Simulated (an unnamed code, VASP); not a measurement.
**Two plane-wave programs on NbCd3**

```
CELL_PARAMETERS angstrom
4.12758 0.02978 0.01517
0.02978 4.21665 0.08258
0.01517 0.08258 4.20259
ATOMIC_POSITIONS crystal
Nb 0.98618 0.04030 0.98392
Cd 0.02222 0.53952 0.50314
Cd 0.46283 0.01069 0.47843
Cd 0.53587 0.53736 0.94700
```

Change from the starting cell: kmesh displaced: [2, 2, 2] Gamma-centred.

Alike in both runs: task single point; functional PBE; k mesh 2 × 2 × 2; occupations gaussian, width 0.1 eV; no spin polarisation.

|  | VASP | unnamed code |
| --- | --- | --- |
| version | VASP 6.6.1 | unnamed code |
| potentials or method | VASP PAW PBE potentials, release 64 (Nb_sv, Cd) | scalar-relativistic, plane waves, PAW |
| plane-wave cutoff (eV) | 500 | 420 |
| valence electrons in the cell | 49 | 73 |

VASP gave:

| Quantity | Value |
| --- | --- |
| gap on the k mesh at the Fermi level (eV) | none |
| pressure (GPa) | 13.4 |
| traceless stress, the component that is largest in VASP (GPa) | -3.87 |
| rms of the force components (eV/Å) | 0.817 |

Q: What did the unnamed code give for the same quantities?

A: gap on the k mesh at the Fermi level (eV): none; pressure (GPa): 12.7; traceless stress, the component that is largest in VASP (GPa): -3.81; rms of the force components (eV/Å): 0.797.

Atom by atom the forces differ by 0.022 eV/Å (rms over components). A gap of «none» marks a metal or a gap that the smearing closes. VASP's potentials hold 49 valence electrons a cell and the unnamed code's 73, so a difference there can come from the potentials and not from the codes.

The k mesh is coarse, so the values compare programs but aren't converged.
